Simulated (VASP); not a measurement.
Wanted: the native input for a VASP 6.6.1 run.

- Task: single point
- Functional: PBE
- Potentials or basis: VASP PAW PBE potentials, release 64 (Zr_sv, N)
- Cutoff: 520 eV
- k mesh: 4 × 4 × 4
- Occupations: gaussian, width 0.1 eV
- Spin: no spin polarisation
- Dipole correction: no
- Further INCAR settings: ALGO = Normal; EDIFF = 1e-06; NBANDS = 28

The structure of Zr3N lies in POSCAR:

```
Zr3N
1.0
    4.1040084064      0.0000000000      0.0000000000
    0.0000000000      4.1040084064      0.0000000000
    0.0000000000      0.0000000000      4.1040084064
Zr N
3 1
Direct
    0.0000000000      0.5000000000      0.5000000000
    0.5000000000      0.0000000000      0.5000000000
    0.5000000000      0.5000000000      0.0000000000
    0.0000000000      0.0000000000      0.0000000000
```

One way to write it, as run:

INCAR

```
PREC = Accurate
ENCUT = 520
EDIFF = 1E-6
ISMEAR = 0
SIGMA = 0.1
LREAL = False
LASPH = True
NELM = 60
ALGO = Normal
ISIF = 2
LWAVE = False
LCHARG = False
GGA = PE
NBANDS = 28
```

KPOINTS

```
regular mesh
0
Gamma
  4 4 4
```

Potentials or basis: VASP PAW PBE potentials, release 64 (Zr_sv, N).

The run is started by

```sh
$ cat potpaw_PBE.64/Zr_sv/POTCAR potpaw_PBE.64/N/POTCAR > POTCAR
$ mpirun -np 1 vasp_std > vasp.out
```

It gave:

* Pressure: 0.2 GPa
* Band gap on the k mesh: zero (an odd number of electrons rules out a gap without spin polarisation)

Caveat: the k points lie up to 0.38 Å⁻¹ apart, too coarse for converged energies and pressures of a metal.

It took 8.6 s on 1 thread of Intel(R) Xeon(R) 6975P-C (Granite Rapids) (shared host), peak memory 0.17 GiB.
